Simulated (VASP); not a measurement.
# InSb (zincblende type) (F-43m) in VASP: further runs

InSb (zincblende type) is run at these levels: PBEsol; tasks: single point.

Everything below comes from runs of VASP 6.6.1. Logs are shortened: lines on timing, memory, paths and dates and some standing lists are left out, and cuts for length are marked.

### Step 1. The cell of the first run

The structure is cubic, space group F-43m (No. 216). The conventional cell has a = 5.841 Å, b = 5.841 Å, c = 5.841 Å, α = 90.00°, β = 90.00°, γ = 90.00°. In (site symmetry -43m) has 4 Sb at 2.53 Å within 3.3 Å. Within 3.3 Å of Sb (site symmetry -43m) lie 4 In at 2.53 Å.

### Step 2. Single point, PBEsol (24.92 Å³/atom)

POSCAR reads:

```
InSb
1.0
    0.0000000000      2.9207197736      2.9207197736
    2.9207197736      0.0000000000      2.9207197736
    2.9207197736      2.9207197736      0.0000000000
In Sb
1 1
Direct
    0.0000000000      0.0000000000      0.0000000000
    0.2500000000      0.2500000000      0.2500000000
```

INCAR.step1 reads:

```
PREC = Accurate ; ENCUT = 400
EDIFF = 1E-6 ; ISMEAR = -1
SIGMA = 0.05 ; LREAL = False
LASPH = True ; NELM = 120
ALGO = Normal ; ISIF = 2
LWAVE = False ; LCHARG = True
GGA = PS ; NBANDS = 16
GGA_COMPAT = False ; NEDOS = 2001
LORBIT = 11
```

KPOINTS.step1 reads:

```
regular mesh
0
Gamma
  11 11 11
```

INCAR.step2 reads:

```
PREC = Accurate ; ENCUT = 400
EDIFF = 1E-6 ; ISMEAR = -5
SIGMA = 0.05 ; LREAL = False
LASPH = True ; NELM = 120
ALGO = Normal ; ISIF = 2
LWAVE = False ; LCHARG = False
GGA = PS ; LORBIT = 11
NEDOS = 1001 ; ICHARG = 11
GGA_COMPAT = False
```

KPOINTS.step2 reads:

```
regular mesh
0
Gamma
  17 17 17
```

Potentials or basis: VASP PAW PBE potentials, release 64 (In_d, Sb).

Command:

```console
cat potpaw_PBE.64/In_d/POTCAR potpaw_PBE.64/Sb/POTCAR > POTCAR
cp INCAR.step1 INCAR
cp KPOINTS.step1 KPOINTS
mpirun -np 1 vasp_std > vasp.out
cp INCAR.step2 INCAR
cp KPOINTS.step2 KPOINTS
mpirun -np 1 vasp_std > vasp.out
```

OUTCAR:

```text
PREC = Accurate
   ENCUT = 400
   EDIFF = 1E-6
   ISMEAR = -5
   LREAL = False
   LASPH = True
   NELM = 120
   ISIF = 2
   GGA = PS
   LORBIT = 11
   ICHARG = 11

 ion  position               nearest neighbor table
   1  0.000  0.000  0.000-   2 2.53   2 2.53   2 2.53   2 2.53
   2  0.250  0.250  0.250-   1 2.53   1 2.53   1 2.53   1 2.53

  LATTYP: Found a face centered cubic cell.
 ALAT       =     5.8414395472

  Lattice vectors:

 A1 = (   0.0000000000,   2.9207197736,   2.9207197736)
 A2 = (   2.9207197736,   0.0000000000,   2.9207197736)
 A3 = (   2.9207197736,   2.9207197736,   0.0000000000)

Analysis of symmetry for initial positions (statically):
=====================================================================
 Subroutine PRICEL returns:
 Original cell was already a primitive cell.

 Routine SETGRP: Setting up the symmetry group for a
 face centered cubic supercell.

 Subroutine GETGRP returns: Found 24 space group operations
 (whereof 24 operations were pure point group operations)
 out of a pool of 48 trial point group operations.

The static configuration has the point symmetry T_d .

Analysis of symmetry for dynamics (positions and initial velocities):
=====================================================================
 Subroutine PRICEL returns:
 Original cell was already a primitive cell.

 Routine SETGRP: Setting up the symmetry group for a
 face centered cubic supercell.

 Subroutine GETGRP returns: Found 24 space group operations
 (whereof 24 operations were pure point group operations)
 out of a pool of 48 trial point group operations.

The dynamic configuration has the point symmetry T_d .

 Subroutine INISYM returns: Found 24 space group operations
 (whereof 24 operations are pure point group operations),
 and found     1 'primitive' translations

----------------------------------------------------------------------------------------

                                     Primitive cell

  volume of cell :      49.8310

  direct lattice vectors                    reciprocal lattice vectors
     0.000000000  2.920719774  2.920719774    -0.171190679  0.171190679  0.171190679
     2.920719774  0.000000000  2.920719774     0.171190679 -0.171190679  0.171190679
     2.920719774  2.920719774  0.000000000     0.171190679  0.171190679 -0.171190679

  length of vectors
     4.130521516  4.130521516  4.130521516     0.296510953  0.296510953  0.296510953

  position of ions in fractional coordinates (direct lattice)
     0.000000000  0.000000000  0.000000000
     0.250000000  0.250000000  0.250000000

  ion indices of the primitive-cell ions
   primitive index   ion index
                 1           1
                 2           2

----------------------------------------------------------------------------------------

 KPOINTS: regular mesh

Automatic generation of k-mesh.
 Grid dimensions read from file:
 generate k-points for:   17   17   17

 Generating k-lattice:

  Cartesian coordinates                     Fractional coordinates (reciprocal lattice)
    -0.010070040  0.010070040  0.010070040     0.058823529  0.000000000  0.000000000
     0.010070040 -0.010070040  0.010070040     0.000000000  0.058823529  0.000000000
     0.010070040  0.010070040 -0.010070040     0.000000000  0.000000000  0.058823529

  Length of vectors
     0.017441821  0.017441821  0.017441821

  Shift w.r.t. Gamma in fractional coordinates (k-lattice)
     0.000000000  0.000000000  0.000000000

 TETIRR: Found    693 inequivalent tetrahedra from    29478

 Subroutine IBZKPT returns following result:
 ===========================================

 Found    165 irreducible k-points:

 Following reciprocal coordinates:
            Coordinates               Weight
  0.000000  0.000000  0.000000      1.000000
  0.058824  0.000000  0.000000      8.000000
  0.117647  0.000000  0.000000      8.000000
  0.176471  0.000000  0.000000      8.000000
  0.235294  0.000000  0.000000      8.000000
  0.294118  0.000000  0.000000      8.000000
[... 16 lines left out ...]
 -0.176471  0.058824  0.000000     24.000000
 -0.117647  0.058824  0.000000     24.000000
 [... further k-points ...]
   k-points           NKPTS =    165   k-points in BZ     NKDIM =    165   number of bands    NBANDS=     13
   number of dos      NEDOS =   1001   number of ions     NIONS =      2
   total plane-waves  NPLWV =  21952
   dimension x,y,z NGX =    28 NGY =   28 NGZ =   28
   dimension x,y,z NGXF=    56 NGYF=   56 NGZF=   56
   ions per type =               1   1
   NGX,Y,Z   is equivalent  to a cutoff of  11.27, 11.27, 11.27 a.u.
   NGXF,Y,Z  is equivalent  to a cutoff of  22.54, 22.54, 22.54 a.u.
 SYSTEM =  unknown system
   PREC   = accura    normal or accurate (medium, high low for compatibility)
   ISTART =      0    job   : 0-new  1-cont  2-samecut
   ICHARG =     11    charge: 1-file 2-atom 10-const
   ISPIN  =      1    spin polarized calculation?
   LNONCOLLINEAR =      F non collinear calculations
   LSORBIT =      F    spin-orbit coupling
   LASPH  =      T    aspherical Exc in radial PAW
   ENCUT  =  400.0 eV  29.40 Ry    5.42 a.u.   6.74  6.74  6.74*2*pi/ulx,y,z
   NELM   =    120;   NELMIN=  2; NELMDL=  0     # of ELM steps
   EDIFF  = 0.1E-05   stopping-criterion for ELM
   LREAL  =      F    real-space projection
   EDIFFG = 0.1E-04   stopping-criterion for IOM
   NSW    =      0    number of steps for IOM
   IBRION =     -1    ionic relax: 0-MD 1-quasi-New 2-CG
   NFREE  =      0    steps in history (QN), initial steepest desc. (CG)
   ISIF   =      2    stress and relaxation
   ISYM   =      2    0-nonsym 1-usesym 2-fastsym
   POTIM  = 0.5000    time-step for ionic-motion
   TEBEG  =    0.0;   TEEND  =   0.0 temperature during run
   PSTRESS=    0.0 pullay stress
   NELECT =      18.0000    total number of electrons
   NUPDOWN=      -1.0000    fix difference up-down
   EMIN   =  10.00;   EMAX   =-10.00  energy-range for DOS
   EFERMI =   0.00;   METHOD = LEGACY
   ISMEAR =    -5;   SIGMA  =   0.05  broadening in eV -4-tet -1-fermi 0-gaus
   EFERMI_NEDOS =   21; number of points for ismear=-14 and -15
   IALGO  =     38    algorithm
   IMIX   =      4    mixing-type and parameters
     AMIX     =   0.40;   BMIX     =  1.00
     AMIX_MAG =   1.60;   BMIX_MAG =  1.00
  volume/ion in A,a.u.               =      24.92       168.14
  Fermi-wavevector in a.u.,A,eV,Ry     =   1.165912  2.203254 18.495091  1.359351
  Thomas-Fermi vector in A             =   2.302432
   LORBIT       =     11    0 simple, 1 ext, 2 COOP (PROOUT), +10 PAW based schemes
   GGA     = PS    functional components
   LHFCALC =     F    Hartree Fock is set to
   AEXX    =    0.0000 exact exchange contribution
   IVDW    =     0    specifies the selected vdW correction
   LEPSILON=     F    determine dielectric tensor
   LRPA    =     F    only Hartree local field effects (RPA)
 non-spin polarized calculation
 Fermi weights with tetrahedron method with Bloechl corrections
  energy-cutoff  :      400.00
  volume of cell :       49.83
 maximum number of plane-waves:       928

 number of electron      17.9999992 magnetization

 Free energy of the ion-electron system (eV)
  ---------------------------------------------------
  ext. energy  EPLUGINS =         0.00000000
  ---------------------------------------------------
  free energy    TOTEN  =        -6.32435887 eV

  energy without entropy =       -6.32435887  energy(sigma->0) =       -6.32435887

 E-fermi :   8.9555     XC(G=0): -10.2647

 val. band max:        8.9555260993   @ k =   0.0000   0.0000   0.0000
 cond. band min:       9.4538421821   @ k =   0.4118   0.4118   0.0000
 fundamental gap:      0.4983160829
 Fermi energy:         8.9554912798

 k-point     1 :       0.0000    0.0000    0.0000
  band No.  band energies     occupation
      1      -6.7339      2.00000
      2      -6.7339      2.00000
      3      -6.7339      2.00000
      4      -6.5127      2.00000
      5      -6.5127      2.00000
      6      -4.3093      2.00000
      7       8.9555      2.00000
      8       8.9555      2.00000
      9       8.9555      2.00000
     10      10.5439      0.00000
     11      11.6912      0.00000
     12      11.6912      0.00000
     13      11.6912      0.00000

 k-point     2 :       0.0588    0.0000    0.0000
  band No.  band energies     occupation
      1      -6.7404      2.00000
      2      -6.7317      2.00000
      3      -6.7317      2.00000
      4      -6.5132      2.00000
      5      -6.5132      2.00000
      6      -4.2598      2.00000
      7       8.3000      2.00000
      8       8.8570      2.00000
      9       8.8570      2.00000
     10      10.8313      0.00000
     11      11.8112      0.00000
     12      11.8112      0.00000
     13      11.8980      0.00000

 k-point     3 :       0.1176    0.0000    0.0000
  band No.  band energies     occupation
      1      -6.7584      2.00000
      2      -6.7254      2.00000
      3      -6.7254      2.00000
      4      -6.5141      2.00000
      5      -6.5141      2.00000
      6      -4.1127      2.00000
      7       7.1492      2.00000
      8       8.6132      2.00000
      9       8.6132      2.00000
     10      10.8421      0.00000
     11      12.1034      0.00000
     12      12.1034      0.00000
     13      12.6362      0.00000

 k-point     4 :       0.1765    0.0000    0.0000
  band No.  band energies     occupation
      1      -6.7845      2.00000
      2      -6.7162      2.00000
      3      -6.7162      2.00000
      4      -6.5151      2.00000
      5      -6.5151      2.00000
      6      -3.8730      2.00000
      7       5.9389      2.00000
      8       8.3129      2.00000
      9       8.3129      2.00000
     10      10.6554      0.00000
     11      12.4298      0.00000
     12      12.4298      0.00000
     13      13.5398      0.00000

 k-point     5 :       0.2353    0.0000    0.0000
  band No.  band energies     occupation
      1      -6.8142      2.00000
      2      -6.7058      2.00000
      3      -6.7058      2.00000
      4      -6.5155      2.00000
      5      -6.5155      2.00000
      6      -3.5489      2.00000
      7       4.7641      2.00000
      8       8.0164      2.00000
      9       8.0164      2.00000
     10      10.4558      0.00000
     11      12.6615      0.00000
     12      12.6615      0.00000
     13      14.3993      0.00000
[... 257 lines left out ...]
 k-point    22 :      -0.2353    0.0588    0.0000
  band No.  band energies     occupation
      1      -6.8282      2.00000
      2      -6.7028      2.00000
      3      -6.6973      2.00000
      4      -6.5192      2.00000
      5      -6.5130      2.00000
      6      -3.3837      2.00000
      7       4.3914      2.00000
      8       7.3192      2.00000
      9       8.1158      2.00000
     10      10.7209      0.00000
     11      12.5195      0.00000
     12      12.8492      0.00000
     13      14.3988      0.00000

 k-point    23 :      -0.1765    0.0588    0.0000
  band No.  band energies     occupation
      1      -6.7994      2.00000
      2      -6.7133      2.00000
      3      -6.7072      2.00000
      4      -6.5185      2.00000
      5      -6.5131      2.00000
      6      -3.7321      2.00000
      7       5.5226      2.00000
      8       7.5928      2.00000
      9       8.4232      2.00000
     10      10.9070      0.00000
     11      12.2915      0.00000
     12      12.6431      0.00000
     13      13.8323      0.00000

 k-point    24 :      -0.1176    0.0588    0.0000
  band No.  band energies     occupation
      1      -6.7725      2.00000
      2      -6.7226      2.00000
      3      -6.7171      2.00000
      4      -6.5169      2.00000
      5      -6.5128      2.00000
      6      -3.9999      2.00000
      7       6.6790      2.00000
      8       7.9326      2.00000
      9       8.7005      2.00000
     10      11.0842      0.00000
     11      12.0066      0.00000
     12      12.2007      0.00000
     13      13.2250      0.00000

 [... further k-points ...]

------------------------ aborting loop because EDIFF is reached ----------------------------------------

  FORCE on cell =-STRESS in cart. coord.  units (eV):
  Direction    XX          YY          ZZ          XY          YZ          ZX
  --------------------------------------------------------------------------------------
  -------------------------------------------------------------------------------------
  Total        9.6227170      9.6227170      9.6227170      0.0000000      0.0000000      0.0000000
  in kB      309.3916767    309.3916767    309.3916767      0.0000000      0.0000000      0.0000000
  external PRESSURE =     309.3916767 kB  Pullay stress =       0.0000000 kB

 VOLUME and BASIS-vectors are now :
 -----------------------------------------------------------------------------
  energy-cutoff  :      400.00
  volume of cell :       49.83
      direct lattice vectors                 reciprocal lattice vectors
     0.000000000  2.920719774  2.920719774    -0.171190679  0.171190679  0.171190679
     2.920719774  0.000000000  2.920719774     0.171190679 -0.171190679  0.171190679
     2.920719774  2.920719774  0.000000000     0.171190679  0.171190679 -0.171190679

 POSITION                                       TOTAL-FORCE (eV/Angst)
 -----------------------------------------------------------------------------------
      0.00000      0.00000      0.00000        -0.000000      0.000000      0.000000
      1.46036      1.46036      1.46036         0.000000     -0.000000     -0.000000
 -----------------------------------------------------------------------------------
    total drift:                               -0.000001     -0.000001     -0.000001

  FREE ENERGIE OF THE ION-ELECTRON SYSTEM (eV)
  ---------------------------------------------------
  free  energy   TOTEN  =        -6.3243588695 eV

  energy  without entropy=       -6.3243588695  energy(sigma->0) =       -6.32435887

 total charge

# of ion       s       p       d       tot
------------------------------------------
    1        0.904   1.085   9.908  11.897
    2        1.121   1.570   0.043   2.734
--------------------------------------------------
tot          2.026   2.654   9.951  14.631
```

Run time: 74 s. Hardware: 1 thread of Intel Xeon (Emerald Rapids), shared host; peak memory 0.21 GiB.

Results:

- Valence electrons inside the program's atomic spheres: In 11.90; Sb 2.73

Caveat: the PAW data sets were made with another functional, which shifts forces and pressure a little; spin-orbit coupling is left out, which moves the levels of the heavy elements.

(Part 1 of 2 ends here.)
